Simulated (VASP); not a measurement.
# ZnC2 (I4/mmm) in VASP: notebook

The runs below take ZnC2 through single point, with PBEsol.

Program: VASP 6.6.1. These are calculated values, not measurements. Logs are shortened: lines on timing, memory, paths and dates and some standing lists are left out, and cuts for length are marked.

### Step 1. The cell of the first run

Symmetry: I4/mmm, No. 139, tetragonal system. The conventional cell has a = 3.359 Å, b = 3.359 Å, c = 5.561 Å, α = 90.00°, β = 90.00°, γ = 90.00°. Within 3.0 Å of Zn (site symmetry 4/mmm) lie 10 C at 2.24 to 2.44 Å. C (site symmetry 4mm) has 1 C at 1.09 Å within 1.5 Å.

### Step 2. Single point, PBEsol

INCAR

```
ALGO = Normal ; EDIFF = 1E-6
ENCUT = 600 ; GGA = PS
GGA_COMPAT = F ; ISIF = 2
ISMEAR = 0 ; LASPH = T
LCHARG = F ; LREAL = F
LWAVE = F ; NBANDS = 17
NELM = 120 ; PREC = Accurate
SIGMA = 0.1
```

KPOINTS

```
k-points
0
Gamma
  8 8 8
```

POSCAR

```
ZnC2
1.0
   -1.6795373205      1.6795373205      2.7803697618
    1.6795373205     -1.6795373205      2.7803697618
    1.6795373205      1.6795373205     -2.7803697618
Zn C
1 2
Direct
    0.0000000000      0.0000000000      0.0000000000
    0.5978927200      0.5978927200      0.0000000000
    0.4021072800      0.4021072800      0.0000000000
```

Potentials or basis: VASP PAW PBE potentials, release 64 (Zn, C).

Run with:

```sh
$ cat potpaw_PBE.64/Zn/POTCAR potpaw_PBE.64/C/POTCAR > POTCAR
$ mpirun -np 1 vasp_std > vasp.out
```

OUTCAR:

```text
EDIFF = 1E-6
   ENCUT = 600
   GGA = PS
   ISIF = 2
   ISMEAR = 0
   LASPH = T
   LREAL = F
   NELM = 120
   PREC = Accurate

 ion  position               nearest neighbor table
   1  0.000  0.000  0.000-   2 2.24   3 2.24   2 2.44   2 2.44   3 2.44   3 2.44   2 2.44   2 2.44
                             3 2.44   3 2.44
   2  0.598  0.598  0.000-   3 1.09   1 2.24   1 2.44   1 2.44   1 2.44   1 2.44
   3  0.402  0.402  0.000-   2 1.09   1 2.24   1 2.44   1 2.44   1 2.44   1 2.44

  LATTYP: Found a body centered tetragonal cell.
 ALAT       =     3.3590746410
 C/A-ratio  =     1.6554379161

  Lattice vectors:

 A1 = (  -1.6795373205,   1.6795373205,   2.7803697618)
 A2 = (   1.6795373205,  -1.6795373205,   2.7803697618)
 A3 = (   1.6795373205,   1.6795373205,  -2.7803697618)

Analysis of symmetry for initial positions (statically):
=====================================================================
 Subroutine PRICEL returns:
 Original cell was already a primitive cell.

 Routine SETGRP: Setting up the symmetry group for a
 body centered tetragonal supercell.

 Subroutine GETGRP returns: Found 16 space group operations
 (whereof 16 operations were pure point group operations)
 out of a pool of 16 trial point group operations.

The static configuration has the point symmetry D_4h.

Analysis of symmetry for dynamics (positions and initial velocities):
=====================================================================
 Subroutine PRICEL returns:
 Original cell was already a primitive cell.

 Routine SETGRP: Setting up the symmetry group for a
 body centered tetragonal supercell.

 Subroutine GETGRP returns: Found 16 space group operations
 (whereof 16 operations were pure point group operations)
 out of a pool of 16 trial point group operations.

The dynamic configuration has the point symmetry D_4h.

 Subroutine INISYM returns: Found 16 space group operations
 (whereof 16 operations are pure point group operations),
 and found     1 'primitive' translations

----------------------------------------------------------------------------------------

                                     Primitive cell

  volume of cell :      31.3720

  direct lattice vectors                    reciprocal lattice vectors
    -1.679537320  1.679537320  2.780369762     0.000000000  0.297701036  0.179832196
     1.679537320 -1.679537320  2.780369762     0.297701036  0.000000000  0.179832196
     1.679537320  1.679537320 -2.780369762     0.297701036  0.297701036  0.000000000

  length of vectors
     3.656794667  3.656794667  3.656794667     0.347800985  0.347800985  0.421012842

  position of ions in fractional coordinates (direct lattice)
     0.000000000  0.000000000  0.000000000
     0.597892720  0.597892720  0.000000000
     0.402107280  0.402107280  0.000000000

  ion indices of the primitive-cell ions
   primitive index   ion index
                 1           1
                 2           2
                 3           3

----------------------------------------------------------------------------------------

 KPOINTS: k-points

Automatic generation of k-mesh.
 Grid dimensions read from file:
 generate k-points for:    8    8    8

 Generating k-lattice:

  Cartesian coordinates                     Fractional coordinates (reciprocal lattice)
     0.000000000  0.037212629  0.022479025     0.125000000 -0.000000000  0.000000000
     0.037212629  0.000000000  0.022479025    -0.000000000  0.125000000  0.000000000
     0.037212629  0.037212629  0.000000000     0.000000000  0.000000000  0.125000000

  Length of vectors
     0.043475123  0.043475123  0.052626605

  Shift w.r.t. Gamma in fractional coordinates (k-lattice)
     0.000000000  0.000000000  0.000000000

 Subroutine IBZKPT returns following result:
 ===========================================

 Found     59 irreducible k-points:

 Following reciprocal coordinates:
            Coordinates               Weight
  0.000000  0.000000  0.000000      1.000000
  0.125000  0.000000  0.000000      8.000000
  0.250000  0.000000  0.000000      8.000000
  0.375000  0.000000 -0.000000      8.000000
  0.500000  0.000000  0.000000      4.000000
  0.125000  0.125000  0.000000      8.000000
[... 16 lines left out ...]
  0.250000  0.125000  0.125000     16.000000
  0.375000  0.125000  0.125000      8.000000
 [... further k-points ...]
   k-points           NKPTS =     59   k-points in BZ     NKDIM =     59   number of bands    NBANDS=     17
   number of dos      NEDOS =    301   number of ions     NIONS =      3
   total plane-waves  NPLWV =  27000
   dimension x,y,z NGX =    30 NGY =   30 NGZ =   30
   dimension x,y,z NGXF=    60 NGYF=   60 NGZF=   60
   ions per type =               1   2
   NGX,Y,Z   is equivalent  to a cutoff of  13.64, 13.64, 13.64 a.u.
   NGXF,Y,Z  is equivalent  to a cutoff of  27.28, 27.28, 27.28 a.u.
 SYSTEM =  unknown system
   PREC   = accura    normal or accurate (medium, high low for compatibility)
   ISTART =      0    job   : 0-new  1-cont  2-samecut
   ICHARG =      2    charge: 1-file 2-atom 10-const
   ISPIN  =      1    spin polarized calculation?
   LNONCOLLINEAR =      F non collinear calculations
   LSORBIT =      F    spin-orbit coupling
   LASPH  =      T    aspherical Exc in radial PAW
   ENCUT  =  600.0 eV  44.10 Ry    6.64 a.u.   7.30  7.30  7.30*2*pi/ulx,y,z
   NELM   =    120;   NELMIN=  2; NELMDL= -5     # of ELM steps
   EDIFF  = 0.1E-05   stopping-criterion for ELM
   LREAL  =      F    real-space projection
   EDIFFG = 0.1E-04   stopping-criterion for IOM
   NSW    =      0    number of steps for IOM
   IBRION =     -1    ionic relax: 0-MD 1-quasi-New 2-CG
   NFREE  =      0    steps in history (QN), initial steepest desc. (CG)
   ISIF   =      2    stress and relaxation
   ISYM   =      2    0-nonsym 1-usesym 2-fastsym
   POTIM  = 0.5000    time-step for ionic-motion
   TEBEG  =    0.0;   TEEND  =   0.0 temperature during run
   PSTRESS=    0.0 pullay stress
   NELECT =      20.0000    total number of electrons
   NUPDOWN=      -1.0000    fix difference up-down
   EMIN   =  10.00;   EMAX   =-10.00  energy-range for DOS
   EFERMI =   0.00;   METHOD = LEGACY
   ISMEAR =     0;   SIGMA  =   0.10  broadening in eV -4-tet -1-fermi 0-gaus
   EFERMI_NEDOS =   21; number of points for ismear=-14 and -15
   IALGO  =     38    algorithm
   IMIX   =      4    mixing-type and parameters
     AMIX     =   0.40;   BMIX     =  1.00
     AMIX_MAG =   1.60;   BMIX_MAG =  1.00
  volume/ion in A,a.u.               =      10.46        70.57
  Fermi-wavevector in a.u.,A,eV,Ry     =   1.408978  2.662582 27.010544  1.985219
  Thomas-Fermi vector in A             =   2.531081
   LORBIT       =      0    0 simple, 1 ext, 2 COOP (PROOUT), +10 PAW based schemes
   GGA     = PS    functional components
   LHFCALC =     F    Hartree Fock is set to
   AEXX    =    0.0000 exact exchange contribution
   IVDW    =     0    specifies the selected vdW correction
   LEPSILON=     F    determine dielectric tensor
   LRPA    =     F    only Hartree local field effects (RPA)
 non-spin polarized calculation
 Gauss-broadening in eV      SIGMA  =   0.10
  energy-cutoff  :      600.00
  volume of cell :       31.37
 maximum number of plane-waves:      1058
 NGX is ok and might be reduce to    30
   NGX = 15   NGY = 15   NGZ = 15

 number of electron      19.9999994 magnetization

 Free energy of the ion-electron system (eV)
  ---------------------------------------------------
  ext. energy  EPLUGINS =         0.00000000
  ---------------------------------------------------
  free energy    TOTEN  =       -15.40639204 eV

  energy without entropy =      -15.40639204  energy(sigma->0) =      -15.40639204

 E-fermi :   3.7553     XC(G=0): -11.4932

 val. band max:        3.3968750369   @ k =   0.5000   0.5000   0.3750
 cond. band min:       4.1039689924   @ k =  -0.3750  -0.3750   0.3750
 fundamental gap:      0.7070939556
 Fermi energy:         3.7552566260

 k-point     1 :       0.0000    0.0000    0.0000
  band No.  band energies     occupation
      1     -13.0848      2.00000
      2      -3.9943      2.00000
      3      -3.3432      2.00000
      4      -3.1745      2.00000
      5      -3.1686      2.00000
      6      -3.1686      2.00000
[... 9 lines left out ...]
     16      15.5427      0.00000
     17      15.5427      0.00000

 k-point     2 :       0.1250    0.0000    0.0000
  band No.  band energies     occupation
      1     -12.9671      2.00000
      2      -4.0256      2.00000
      3      -3.3613      2.00000
      4      -3.2887      2.00000
      5      -3.1956      2.00000
      6      -3.1437      2.00000
[... 9 lines left out ...]
     16      14.6200      0.00000
     17      15.5715      0.00000

 k-point     3 :       0.2500    0.0000    0.0000
  band No.  band energies     occupation
      1     -12.6594      2.00000
      2      -4.2906      2.00000
      3      -3.5378      2.00000
      4      -3.5355      2.00000
      5      -3.1682      2.00000
      6      -3.0824      2.00000
[... 9 lines left out ...]
     16      14.9309      0.00000
     17      16.2953      0.00000

 k-point     4 :       0.3750    0.0000   -0.0000
  band No.  band energies     occupation
      1     -12.3099      2.00000
      2      -4.8561      2.00000
      3      -3.7516      2.00000
      4      -3.7188      2.00000
      5      -3.0626      2.00000
      6      -3.0208      2.00000
[... 9 lines left out ...]
     16      16.0371      0.00000
     17      17.8520      0.00000

 k-point     5 :       0.5000    0.0000    0.0000
  band No.  band energies     occupation
      1     -12.1489      2.00000
      2      -5.1384      2.00000
      3      -3.8342      2.00000
      4      -3.7796      2.00000
      5      -3.0137      2.00000
      6      -2.9952      2.00000
[... 9 lines left out ...]
     16      16.3098      0.00000
     17      18.7702      0.00000

 k-point     6 :       0.1250    0.1250    0.0000
  band No.  band energies     occupation
      1     -12.8090      2.00000
      2      -4.1792      2.00000
      3      -3.4517      2.00000
      4      -3.3762      2.00000
      5      -3.1714      2.00000
      6      -3.1022      2.00000
[... 9 lines left out ...]
     16      14.7289      0.00000
     17      16.4718      0.00000

 k-point     7 :       0.2500    0.1250   -0.0000
  band No.  band energies     occupation
      1     -12.4999      2.00000
      2      -4.4795      2.00000
      3      -3.6611      2.00000
      4      -3.4816      2.00000
      5      -3.1294      2.00000
      6      -3.0251      2.00000
[... 9 lines left out ...]
     16      16.2888      0.00000
     17      17.2135      0.00000

 k-point     8 :       0.3750    0.1250    0.0000
  band No.  band energies     occupation
      1     -12.2019      2.00000
      2      -4.8322      2.00000
      3      -3.7602      2.00000
      4      -3.6823      2.00000
      5      -3.0506      2.00000
      6      -3.0091      2.00000
[... 9 lines left out ...]
     16      16.9504      0.00000
     17      18.0361      0.00000
[... 203 lines left out ...]
      1     -11.9735      2.00000
      2      -3.7720      2.00000
      3      -3.5116      2.00000
      4      -3.3621      2.00000
      5      -3.1019      2.00000
      6      -2.9934      2.00000
[... 9 lines left out ...]
     16      15.4683      0.00000
     17      20.6554      0.00000

 k-point    20 :      -0.3750    0.3750    0.0000
  band No.  band energies     occupation
      1     -12.0866      2.00000
      2      -4.0859      2.00000
      3      -3.4179      2.00000
      4      -3.3875      2.00000
      5      -3.1135      2.00000
      6      -3.0679      2.00000
[... 9 lines left out ...]
     16      15.5738      0.00000
     17      20.6499      0.00000

 k-point    21 :       0.5000    0.5000    0.0000
  band No.  band energies     occupation
      1     -11.9405      2.00000
      2      -3.4972      2.00000
      3      -3.4272      2.00000
      4      -3.3506      2.00000
      5      -2.9846      2.00000
      6      -2.9810      2.00000
[... 9 lines left out ...]
     16      14.8871      0.00000
     17      20.8044      0.00000

 k-point    22 :       0.1250    0.1250    0.1250
  band No.  band energies     occupation
      1     -12.4144      2.00000
      2      -4.3834      2.00000
      3      -3.6685      2.00000
      4      -3.4017      2.00000
      5      -3.1850      2.00000
      6      -3.0379      2.00000
[... 9 lines left out ...]
     16      16.1860      0.00000
     17      18.9987      0.00000

 k-point    23 :       0.2500    0.1250    0.1250
  band No.  band energies     occupation
      1     -12.1554      2.00000
      2      -4.5136      2.00000
      3      -3.6925      2.00000
      4      -3.5094      2.00000
      5      -3.1227      2.00000
      6      -2.9950      2.00000
[... 9 lines left out ...]
     16      17.2216      0.00000
     17      18.9070      0.00000

 k-point    24 :       0.3750    0.1250    0.1250
  band No.  band energies     occupation
      1     -12.0410      2.00000
      2      -4.5379      2.00000
      3      -3.6979      2.00000
      4      -3.6112      2.00000
      5      -3.0637      2.00000
      6      -3.0324      2.00000
[... 9 lines left out ...]
     16      17.2072      0.00000
     17      18.7089      0.00000

 [... further k-points ...]

------------------------ aborting loop because EDIFF is reached ----------------------------------------

  FORCE on cell =-STRESS in cart. coord.  units (eV):
  Direction    XX          YY          ZZ          XY          YZ          ZX
  --------------------------------------------------------------------------------------
  -------------------------------------------------------------------------------------
  Total        1.9877009      1.9877009     20.0462626      0.0000000     -0.0000000      0.0000000
  in kB      101.5125529    101.5125529   1023.7693709      0.0000000     -0.0000000      0.0000000
  external PRESSURE =     408.9314922 kB  Pullay stress =       0.0000000 kB

 VOLUME and BASIS-vectors are now :
 -----------------------------------------------------------------------------
  energy-cutoff  :      600.00
  volume of cell :       31.37
      direct lattice vectors                 reciprocal lattice vectors
    -1.679537320  1.679537320  2.780369762     0.000000000  0.297701036  0.179832196
     1.679537320 -1.679537320  2.780369762     0.297701036  0.000000000  0.179832196
     1.679537320  1.679537320 -2.780369762     0.297701036  0.297701036  0.000000000

 POSITION                                       TOTAL-FORCE (eV/Angst)
 -----------------------------------------------------------------------------------
      0.00000      0.00000      0.00000        -0.000000     -0.000000      0.000000
      0.00000      0.00000      3.32473        -0.000000     -0.000000     23.599745
      0.00000      0.00000      2.23601         0.000000      0.000000    -23.599745
 -----------------------------------------------------------------------------------
    total drift:                               -0.000000     -0.000000      0.000000

  FREE ENERGIE OF THE ION-ELECTRON SYSTEM (eV)
  ---------------------------------------------------
  free  energy   TOTEN  =       -15.4063920428 eV

  energy  without entropy=      -15.4063920404  energy(sigma->0) =      -15.40639204
```

Wall time 63 s (1 thread of Intel Xeon (Emerald Rapids), shared host); peak memory 0.19 GiB.

Results:

| Property | Result |
| --- | --- |
| Free energy | -15.4064 eV |
| Pressure | 40.9 GPa |
| Largest force | 23.600 eV/Å |
| Band gap on the k mesh | 0.71 eV (least direct gap 1.03 eV) |

Forces on the atoms (eV/Å):
```
Zn    0.000   0.000   0.000
C     0.000   0.000  23.600
C     0.000   0.000 -23.600
```

Levels at points of the mesh, in eV from the valence-band top:
```csv
k point,band 7,band 8,band 9,band 10,band 11,band 12,band 13,band 14
"(0.00, 0.00, 0.00)",-5.32,-3.25,-3.25,-2.12,5.07,5.07,6.37,8.48
"(0.50, 0.00, 0.00)",-5.99,-3.83,-2.41,-2.06,4.83,5.53,5.95,5.97
"(0.50, 0.50, 0.00)",-6.27,-4.86,-4.46,-3.35,2.27,4.03,8.34,9.56
"(0.50, 0.50, 0.50)",-6.34,-4.55,-4.55,-0.60,0.80,7.13,8.74,8.74
```

Caveat: the stress differs along the axes, from 10 to 102 GPa; the PAW data sets were made with another functional, which shifts forces and pressure a little. A k mesh can miss the band edges.

### Step 3. Single point, PBEsol

This run uses another cell than the first one, of 8.74 Å³/atom.

INCAR

```
  ALGO = Normal
  EDIFF = 1E-6
  ENCUT = 600
  GGA = PS
  GGA_COMPAT = F
  ISIF = 2
  ISMEAR = 0
  LASPH = T
  LCHARG = T
  LELF = T
  LREAL = F
  LVHAR = T
  LWAVE = F
  NBANDS = 17
  NELM = 120
  PREC = Accurate
  SIGMA = 0.01
```

KPOINTS is that of step 2.

POSCAR

```
ZnC2
1.0
   -1.6079115288      1.6079115288      2.5365664189
    1.6079115288     -1.6079115288      2.5365664189
    1.6079115288      1.6079115288     -2.5365664189
Zn C
1 2
Direct
    0.0000000000      0.0000000000      0.0000000000
    0.6224963699      0.6224963699      0.0000000000
    0.3775036301      0.3775036301      0.0000000000
```

Potentials or basis: VASP PAW PBE potentials, release 64 (Zn, C).

Run with:

```sh
$ cat potpaw_PBE.64/Zn/POTCAR potpaw_PBE.64/C/POTCAR > POTCAR
$ mpirun -np 1 vasp_std > vasp.out
```

Wall time 42 s (1 thread of Intel Xeon 8481C, shared host); peak memory 0.17 GiB.

Results (log left out):

```yaml
Free_energy: -16.7119 eV
Pressure: 42.9 GPa
Largest_force: 0.121 eV/Å
Band_gap_on_the_k_mesh: 0.32 eV (least direct gap 2.59 eV)
```

Forces in eV/Å, atoms in the order of the input:
```
Zn   0.000  0.000  0.000
C    0.000  0.000  0.121
C    0.000  0.000 -0.121
```

Stress tensor (GPa, compression positive):
```
42.50  0.00  0.00
 0.00 42.50  0.00
 0.00  0.00 43.58
```

Levels at points of the mesh, in eV from the valence-band top:
```csv
k point,band 8,band 9,band 10,band 11,band 12,band 13
"(0.00, 0.00, 0.00)",-3.29,-2.57,-2.57,2.83,2.83,8.43
"(0.50, 0.00, 0.00)",-5.34,-2.03,-1.50,3.26,3.28,6.59
"(0.50, 0.50, 0.00)",-6.55,-4.51,-4.24,0.32,6.73,7.06
"(0.50, 0.50, 0.50)",-5.26,-5.26,-1.91,3.36,6.43,7.06
```

Caveat: the cell stands under pressure; the PAW data sets were made with another functional, which shifts forces and pressure a little.
